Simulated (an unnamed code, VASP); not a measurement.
Two plane-wave programs on B2SbP3

```
B Sb P
1.0
     4.70537    0.00000    0.00000
    -2.35269    4.07497    0.00000
     0.00000    0.00000    6.50551
B Sb P
2 1 3
Direct
  0.33333 0.66667 0.47026
  0.66667 0.33333 0.47026
  0.00000 0.00000 0.54111
  0.33333 0.66667 0.87376
  0.66667 0.33333 0.87376
  0.00000 0.00000 0.24041
```

Alike in both runs: task relaxation of cell and atoms; functional PBE; k mesh 6 × 6 × 4; occupations gaussian, width 0.1 eV; no spin polarisation.

|  | VASP | unnamed code |
| --- | --- | --- |
| version | VASP 6.6.1 | unnamed code |
| potentials or method | VASP PAW PBE potentials, release 64 (B, Sb_d_GW, P) | scalar-relativistic, plane waves, PAW |
| plane-wave cutoff (eV) | 560 | 420 |
| valence electrons in the cell | 36 | 36 |

```tsv
	VASP	unnamed code	unnamed code less VASP
gap on the k mesh at the Fermi level, each at its own relaxed structure (eV)	none	none	-
relaxed volume (Å³/atom)	15.38	15.65	+0.270
relaxed length of the cell vector where the two differ most in proportion (Å)	8.042	5.728	-2.3147
```

A gap of «none» marks a metal or a gap that the smearing closes. One of these differences is far larger than is usual between the two programs; its cause wasn't traced.

Spin-orbit coupling is off throughout. Noted on VASP's run: the volume moved by over 15 %.

How long it took:

- unnamed code: 173 s of wall time on 1 thread of an Intel Xeon at 2.5 GHz (Skylake/Cascade Lake), started by `dft run input.yaml --threads 1 --pin off --max-ram 2560MiB --backend cpu --events-out ev --progress --plain --runs-dir out`.

Each time is that of a single run on a host shared with other jobs, which can slow it. The unnamed code's time covers its whole relaxation, of 14 steps. The unnamed code was a development build. These times show the scale of the cost.
